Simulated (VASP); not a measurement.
Wanted: the native input for a VASP 6.6.1 run.

* Task: single point
* Functional: LDA
* Potentials or basis: VASP PAW LDA potentials, release 64 (Zr_sv, Se, S)
* Cutoff: 500 eV
* k mesh: 5 × 5 × 3
* Occupations: gaussian, width 0.01 eV
* Spin: no spin polarisation
* Dipole correction: no
* Further INCAR settings: ALGO = Normal; EDIFF = 1e-06; NBANDS = 19

The structure of ZrSeS lies in POSCAR:

```
ZrSeS
1.0
    3.7500240000      0.0000000000      0.0000000000
   -1.8750120000      3.2476160488      0.0000000000
    0.0000000000      0.0000000000      6.2348210000
Zr Se S
1 1 1
Direct
    0.6666670000      0.3333330000      0.0125100000
    0.3333330000      0.6666670000      0.7533780000
    0.0000000000      0.0000000000      0.2341120000
```

The input as run:

INCAR

```
SYSTEM = ZrSeS
  PREC = Accurate
  ENCUT = 500
  EDIFF = 1E-6
  ISMEAR = 0
  SIGMA = 0.01
  LREAL = .False.
  LASPH = .True.
  NELM = 120
  ALGO = Normal
  ISIF = 2
  LWAVE = .False.
  LCHARG = .True.
  LELF = .True.
  LVHAR = .True.
  NBANDS = 19
  GGA_COMPAT = .False.
```

KPOINTS

```
regular mesh
0
Gamma
  5 5 3
  0 0 0
```

Potentials or basis: VASP PAW LDA potentials, release 64 (Zr_sv, Se, S).

Command:

```console
$ cat potpaw_LDA.64/Zr_sv/POTCAR potpaw_LDA.64/Se/POTCAR potpaw_LDA.64/S/POTCAR > POTCAR
$ mpirun -np 1 vasp_std > vasp.out
```

Results of the run:

The pressure is -4.1 GPa, the largest force is 0.322 eV/Å and the band gap on the k mesh is 0.63 eV (least direct gap 1.14 eV).

Caveat: the cell stands under tension; an odd mesh through Γ misses points on the zone boundary, where band edges can lie.

It took 16 s on 1 thread of Intel(R) Xeon(R) Platinum 8175M CPU @ 2.50GHz (Skylake/Cascade Lake), on a shared host, peak memory 0.17 GiB.
